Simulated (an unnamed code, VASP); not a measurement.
This is a calculation of CdBr for VASP 6.6.1.

File INCAR:

```
PREC = Accurate ; ENCUT = 520
EDIFF = 1E-6 ; ISMEAR = -1
SIGMA = 0.05 ; LREAL = False
LASPH = True ; NELM = 100
ALGO = Normal ; ISIF = 2
LWAVE = False ; LCHARG = False
GGA = PE ; NBANDS = 16
```

Contents of KPOINTS:

```
regular mesh
0
Gamma
  8 8 6
```

Contents of POSCAR:

```
CdBr
1.0
    3.3632311200      0.0000000000      0.0000000000
    0.0000000000      3.3632311200      0.0000000000
    0.0000000000      0.0000000000      4.8437139000
Cd Br
1 1
Direct
   -0.0085920000     -0.0088030000     -0.0011780000
    0.5003820000      0.4955500000      0.5050170000
```

Potentials or basis: VASP PAW PBE potentials, release 64 (Cd, Br).

Launch:

```bash
$ cat potpaw_PBE.64/Cd/POTCAR potpaw_PBE.64/Br/POTCAR > POTCAR
$ mpirun -np 1 vasp_std > vasp.out
```

Question: Translate it to the unnamed code. Potentials there: all-electron LAPW, scalar-relativistic.

Answer: As run (the cutoff follows the program's own potentials):

File input.yaml:

```yaml
crystal:
  lattice:
    - [3.36323112, 0.0, 0.0]
    - [0.0, 3.36323112, 0.0]
    - [0.0, 0.0, 4.8437139]
  atoms:
    - { symbol: Cd, position: [-0.008592, -0.008803, -0.001178] }
    - { symbol: Br, position: [0.500382, 0.49555, 0.505017] }
kpoints:
  mp_grid: { grid: [8, 8, 6] }
scf:
  occupations: { method: fermi_dirac, width: 0.05 }
hamiltonian:
  xc: pbe
  pseudopotentials: { kind: all_electron, lapw: { basis_error: 0.001 } }
output:
  forces: true
  stress: true
  eigenvalues: true
  populations: true
```

Potentials or basis: all-electron LAPW, scalar-relativistic.

Run with:

```console
$ dft run input.yaml --threads 1 --pin off --max-ram 3072MiB --backend cpu --events-out ev --progress --plain --runs-dir out
```

Both were run:

|  | VASP | unnamed code | unnamed code less VASP |
| --- | --- | --- | --- |
| gap on the k mesh at the Fermi level (eV) | none | none | - |
| pressure (GPa) | 0.1 | 0.0 | -0.07 |
| traceless stress, the component that is largest in VASP (GPa) | -6.70 | -6.71 | -0.016 |
| rms of the force components (eV/Å) | 0.016 | 0.016 | +0.0005 |

Atom by atom the forces differ by 0.000 eV/Å (rms over components). A gap of «none» marks a metal or a gap that the smearing closes. The unnamed code ran all-electron here, and VASP with PAW potentials.

Cost of the runs:

|  | VASP | unnamed code |
| --- | --- | --- |
| wall time | not given | 57 s |
| run on | 1 core | 1 thread |
| processor | AMD EPYC 9R45 (Zen 5) | Arm Neoverse V2 |
| launch command | `mpirun -np 1 vasp_std > vasp.out` | `dft run input.yaml --threads 1 --pin off --max-ram 3072MiB --backend cpu --events-out ev --progress --plain --runs-dir out` |

Each time is that of a single run on a shared host, so it is rough. A run may also have computed things that aren't shown. The unnamed code was a development build. These times show the scale of the cost.
